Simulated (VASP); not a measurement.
A run of VASP 6.6.1:

POSCAR

```
Ti
1.0
    2.9358559451      0.0000000000      0.0000000000
   -1.4679279726      2.5425258303      0.0000000000
    0.0000000000      0.0000000000      4.6416239676
Ti
2
Direct
    0.3333333333      0.6666666667      0.2500000000
    0.6666666667      0.3333333333      0.7500000000
```

The input INCAR.step1:

```
  PREC = Accurate
  ENCUT = 520
  ISMEAR = 1
  SIGMA = 0.1
  LREAL = F
  LASPH = T
  NELM = 100
  NBANDS = 19
  GGA = PE
  ALGO = Normal
  EDIFF = 1E-4
  LWAVE = T
  LCHARG = F
```

File INCAR.step2:

```
  PREC = Accurate
  ENCUT = 520
  EDIFF = 1E-6
  ISMEAR = 1
  SIGMA = 0.1
  LREAL = F
  LASPH = T
  NELM = 100
  ALGO = Normal
  ISIF = 2
  LWAVE = F
  LCHARG = T
  METAGGA = R2SCAN
  LMIXTAU = T
  LELF = T
  LVHAR = T
  NBANDS = 19
  ISTART = 1
```

File KPOINTS:

```
regular mesh
0
Gamma
  12 12 7
```

Potentials or basis: VASP PAW PBE potentials, release 64 (Ti_sv).

Launch:

```console
$ cat potpaw_PBE.64/Ti_sv/POTCAR > POTCAR
$ cp INCAR.step1 INCAR
$ mpirun -np 1 vasp_std > vasp.out
$ cp INCAR.step2 INCAR
$ mpirun -np 1 vasp_std > vasp.out
```

Hardware: 1 thread of Intel Xeon 8481C, with other jobs on the host.

Task: Estimate the wall time of this run.

Result: It took 2.1 min on 1 thread of Intel Xeon 8481C (shared host), peak memory 0.18 GiB. Counts: k points 76.
